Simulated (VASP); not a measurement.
Input of a VASP 6.6.1 run:

Contents of INCAR:

```
SYSTEM = Ga
PREC = Accurate
ENCUT = 520
EDIFF = 1E-6
ISMEAR = 0
SIGMA = 0.1
LREAL = .FALSE.
LASPH = .TRUE.
NELM = 80
ALGO = Fast
ISIF = 2
LWAVE = .FALSE.
LCHARG = .FALSE.
NBANDS = 20
```

Contents of KPOINTS:

```
regular mesh
0
G
  16 12 10
  0 0 0
```

Contents of POSCAR:

```
Ga
1.0
    2.9173154049      0.0000000000      0.0000000000
    0.0000000000      3.4456564134      0.0000000000
   -1.4105892192      0.0000000000      4.1897469324
Ga
2
Direct
    0.8654037300      0.2500000000      0.2298331700
    0.1345962700      0.7500000000      0.7701668300
```

Potentials or basis: VASP PAW LDA potentials, release 64 (Ga_d).

Launch:

```sh
$ cat potpaw_LDA.64/Ga_d/POTCAR > POTCAR
$ mpirun -np 1 vasp_std > vasp.out
```

Problem. Estimate the band gap on the k mesh.

Solution. Zero (bands 13 and 14 overlap by 7.37 eV).

Problem. Predict the pressure.

Solution. -7.8 GPa.

Problem. Predict the largest force.

Solution. 0.020 eV/Å.

Stress tensor (GPa, compression positive):
```
-8.30  0.00  0.04
 0.00 -7.52  0.00
 0.04  0.00 -7.68
```

Caveat: the cell differs from its parent crystal (strained); the cell stands under tension.

Run time: the LDA single point behind this (2 atoms in its input) took 3.1 min of wall time on one MPI rank of Intel Xeon Platinum 8488C (Sapphire Rapids). The host was shared with other jobs, which can slow a run.
